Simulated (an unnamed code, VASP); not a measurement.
GaAs: VASP beside the unnamed code

Contents of POSCAR:

```
GaAs
1.0
    0.0000000000      3.0709392844      2.3953326418
    3.0709392844      0.0000000000      2.3953326418
    3.0709392844      3.0709392844      0.0000000000
Ga As
1 1
Direct
    0.0000000000      0.0000000000      0.0000000000
    0.7500000000      0.7500000000      0.7500000000
```

INCAR.step1

```
ALGO = Normal ; EDIFF = 1E-4
ENCUT = 520 ; GGA = PE
ISMEAR = 0 ; LASPH = T
LCHARG = F ; LREAL = F
LWAVE = T ; NBANDS = 16
NELM = 100 ; PREC = Accurate
SIGMA = 0.05
```

File INCAR.step2:

```
ALGO = Normal ; EDIFF = 1E-6
ENCUT = 520 ; ISIF = 2
ISMEAR = 0 ; ISTART = 1
LASPH = T ; LCHARG = F
LMIXTAU = T ; LREAL = F
LWAVE = F ; METAGGA = R2SCAN
NBANDS = 16 ; NELM = 100
PREC = Accurate ; SIGMA = 0.05
```

KPOINTS

```
k-points
0
Gamma
  10 10 10
```

Input for the unnamed code:

```yaml
crystal:
  lattice:
    - [0.0, 3.0709392844, 2.3953326418]
    - [3.0709392844, 0.0, 2.3953326418]
    - [3.0709392844, 3.0709392844, 0.0]
  atoms:
    - { symbol: Ga, position: [0.0, 0.0, 0.0] }
    - { symbol: As, position: [0.75, 0.75, 0.75] }
basis:
  ecutwfc: 500
kpoints:
  mp_grid: { grid: [10, 10, 10] }
hamiltonian:
  xc: r2scan
scf:
  occupations: { method: gaussian, width: 0.05 }
output:
  forces: true
  stress: true
  eigenvalues: true
```

Alike in both runs: task single point; functional r2SCAN; k mesh 10 × 10 × 10; occupations gaussian, width 0.05 eV; no spin polarisation.

|  | VASP | unnamed code |
| --- | --- | --- |
| version | VASP 6.6.1 | unnamed code |
| potentials or method | VASP PAW PBE potentials, release 64 (Ga_d, As) | scalar-relativistic, plane waves, PAW |
| plane-wave cutoff (eV) | 520 | 500 |
| valence electrons in the cell | 18 | 28 |

|  | VASP | unnamed code | unnamed code less VASP |
| --- | --- | --- | --- |
| gap on the k mesh at the Fermi level (eV) | none | none | - |
| pressure (GPa) | -0.6 | -0.7 | -0.07 |
| traceless stress, the component that is largest in VASP (GPa) | 6.57 | 6.60 | +0.027 |

VASP's potentials were made for PBE, not for r2SCAN. A gap of «none» marks a metal or a gap that the smearing closes. VASP's potentials hold 18 valence electrons a cell and the unnamed code's 28, so a difference there can come from the potentials and not from the codes.

Cost of the runs:

- unnamed code: 14 s of wall time on 1 thread of an Intel Xeon at 2.7 GHz, started by `dft run input.yaml --threads 1 --pin off --max-ram 2560MiB --backend cpu --events-out ev --progress --plain --runs-dir out`.

Each time is that of a single run on a shared host, so it is rough. A time includes anything else that the run computed. The unnamed code was a development build.
